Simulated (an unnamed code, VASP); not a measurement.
Two plane-wave programs on BiP

Contents of INCAR:

```
SYSTEM = BiP
ALGO = Normal
EDIFF = 1E-7
EDIFFG = -0.005
ENCUT = 600
GGA = PE
IBRION = 2
ISIF = 3
ISMEAR = -1
LASPH = .True.
LCHARG = .False.
LREAL = .False.
LWAVE = .False.
NELM = 80
NSW = 100
PREC = Accurate
SIGMA = 0.05
```

KPOINTS

```
k-points
0
Gamma
  12 12 12
  0 0 0
```

POSCAR

```
BiP
1.0
    0.0000000000      2.6516300699      2.6516300699
    2.6516300699      0.0000000000      2.6516300699
    2.6516300699      2.6516300699      0.0000000000
Bi P
1 1
Direct
    0.0000000000      0.0000000000      0.0000000000
    0.5000000000      0.5000000000      0.5000000000
```

Input for the unnamed code:

```yaml
crystal:
  lattice:
    - [0.0, 2.6516300699, 2.6516300699]
    - [2.6516300699, 0.0, 2.6516300699]
    - [2.6516300699, 2.6516300699, 0.0]
  atoms:
    - { symbol: Bi, position: [0.0, 0.0, 0.0] }
    - { symbol: P, position: [0.5, 0.5, 0.5] }
kpoints:
  mp_grid: { grid: [12, 12, 12] }
scf:
  occupations: { method: fermi_dirac, width: 0.05 }
hamiltonian:
  xc: pbe
  pseudopotentials: { kind: paw }
output:
  forces: true
  stress: true
relax:
  f_tol: 0.005
  max_steps: 80
  cell: {}
```

Alike in both runs: task relaxation of cell and atoms; functional PBE; k mesh 12 × 12 × 12; occupations fermi-dirac, width 0.05 eV; no spin polarisation.

```csv
,VASP,unnamed code
version,VASP 6.6.1,unnamed code
potentials or method,"VASP PAW PBE potentials, release 64 (Bi_d, P)","PAW with the unnamed code's default frozen-core files, scalar-relativistic"
plane-wave cutoff (eV),600,420
valence electrons in the cell,20,20
```

|  | VASP | unnamed code | unnamed code less VASP |
| --- | --- | --- | --- |
| relaxed volume (Å³/atom) | 25.00 | 25.00 | +0.001 |
| relaxed cell length with the largest relative difference (Å) | 4.135 | 4.135 | +0.0001 |

Neither program's run includes spin-orbit coupling. Noted on VASP's run: the volume moved by over 15 %.
